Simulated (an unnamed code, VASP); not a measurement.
## One calculation of SnSe, two programs

```xyz
2
Lattice="0.0000 3.0100 3.0100 3.1680 0.0000 3.0100 3.1680 3.0100 0.0000" Properties=species:S:1:pos:R:3 pbc="T T T"
Sn    0.0000    0.0000    0.0000
Se    3.1680    3.0100    3.0100
```

Change from the starting cell: strain +0.0525 x Voigt [1, 0, 0, 0, 0, 0], atoms carried along.

Alike in both runs: task single point; functional r2SCAN; k mesh 10 × 10 × 10; occupations gaussian, width 0.05 eV; no spin polarisation.

|  | VASP | unnamed code |
| --- | --- | --- |
| version | VASP 6.6.1 | unnamed code |
| potentials or method | VASP PAW PBE potentials, release 64 (Sn_d, Se) | scalar-relativistic, plane waves, PAW |
| plane-wave cutoff (eV) | 520 | 500 |
| valence electrons in the cell | 20 | 30 |

The unnamed code gave:

| Item | Value |
| --- | --- |
| gap on the k mesh at the Fermi level (eV) | 0.30 |
| least direct gap on the mesh (eV) | 0.30 |
| pressure (GPa) | -2.1 |
| traceless stress, the component that is largest in VASP (GPa) | -2.95 |

Which values does VASP return?

gap on the k mesh at the Fermi level (eV): 0.30; least direct gap on the mesh (eV): 0.30; pressure (GPa): -2.1; traceless stress, the component that is largest in VASP (GPa): -2.96.

VASP's potentials were made for PBE, not for r2SCAN. VASP's potentials hold 20 valence electrons a cell and the unnamed code's 30, so a difference there can come from the potentials and not from the codes.

Cost of the runs:

- unnamed code: 14 s of wall time on 1 thread of an Intel Xeon Platinum 8259CL (Skylake/Cascade Lake), started by `dft run input.yaml --threads 1 --pin off --max-ram 2560MiB --backend cpu --events-out ev --progress --plain --runs-dir out`.

Each run was timed once on a host shared with other jobs, which can slow it. A time includes anything else that the run computed. The unnamed code was a development build.
